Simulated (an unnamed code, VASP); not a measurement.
One calculation of C, two programs

File POSCAR:

```
C
1.0
    0.0000000000      1.7833700000      1.7833700000
    1.7833700000      0.0000000000      1.7833700000
    1.7833700000      1.7833700000      0.0000000000
C
2
Direct
    0.7500000000      0.7500000000      0.7500000000
    0.5000000000      0.5000000000      0.5000000000
```

Contents of INCAR.step1:

```
SYSTEM = C
ALGO     = Normal         ! electronic algorithm
EDIFF    = 1E-5           ! SCF threshold, eV
ENCUT    = 660            ! plane-wave cutoff, eV
GGA      = PE             ! functional
GGA_COMPAT= .False.      
ISMEAR   = 0              ! smearing method
LASPH    = .True.         ! aspherical terms in the spheres
LCHARG   = .False.        ! write CHGCAR
LREAL    = .False.        ! projectors in reciprocal space
LWAVE    = .True.         ! write WAVECAR
NBANDS   = 11             ! bands
NELM     = 120            ! most SCF steps
PREC     = Accurate       ! precision mode
SIGMA    = 0.1            ! smearing width, eV
```

Contents of INCAR.step2:

```
SYSTEM = C
ALGO     = Normal         ! electronic algorithm
EDIFF    = 1E-6           ! SCF threshold, eV
ENCUT    = 660            ! plane-wave cutoff, eV
GGA_COMPAT= .False.      
ISIF     = 2              ! what is computed and relaxed
ISMEAR   = 0              ! smearing method
ISTART   = 1            
LASPH    = .True.         ! aspherical terms in the spheres
LCHARG   = .False.        ! write CHGCAR
LMIXTAU  = .True.       
LREAL    = .False.        ! projectors in reciprocal space
LWAVE    = .False.        ! write WAVECAR
METAGGA  = R2SCAN         ! meta-GGA
NBANDS   = 11             ! bands
NELM     = 120            ! most SCF steps
PREC     = Accurate       ! precision mode
SIGMA    = 0.1            ! smearing width, eV
```

KPOINTS

```
k-points
0
Gamma
  8 8 8
  0 0 0
```

Input for the unnamed code:

```yaml
crystal:
  lattice:
    - [0.0, 1.78337, 1.78337]
    - [1.78337, 0.0, 1.78337]
    - [1.78337, 1.78337, 0.0]
  atoms:
    - { symbol: C, position: [0.75, 0.75, 0.75] }
    - { symbol: C, position: [0.5, 0.5, 0.5] }
basis:
  ecutwfc: 500
kpoints:
  mp_grid: { grid: [8, 8, 8] }
hamiltonian:
  xc: r2scan
scf:
  occupations: { method: gaussian, width: 0.1 }
output:
  forces: true
  stress: true
  eigenvalues: true
```

Alike in both runs: task single point; functional r2SCAN; k mesh 8 × 8 × 8; occupations gaussian, width 0.1 eV; no spin polarisation.

|  | VASP | unnamed code |
| --- | --- | --- |
| version | VASP 6.6.1 | unnamed code |
| potentials or method | VASP PAW PBE potentials, release 64 (C) | scalar-relativistic, plane waves, PAW |
| plane-wave cutoff (eV) | 660 | 500 |
| valence electrons in the cell | 8 | 8 |

```csv
,VASP,unnamed code,unnamed code less VASP
gap on the k mesh at the Fermi level (eV),4.33,4.35,+0.027
least direct gap on the mesh (eV),5.84,5.88,+0.044
pressure (GPa),-2.3,-2.4,-0.12
```

VASP's potentials were made for PBE, not for r2SCAN. With one functional, cell and mesh, what is left measures potentials, basis and numerics.

Run times:

- unnamed code: 0.71 s of wall time on 4 threads of an Arm Neoverse N1, started by `dft run input.yaml --threads 4 --pin off --max-ram 6144MiB --backend cpu --events-out ev --progress --plain --runs-dir out`.

Each run was timed once on a shared host, so it is rough. A run may also have computed things that aren't shown. The unnamed code was a development build.
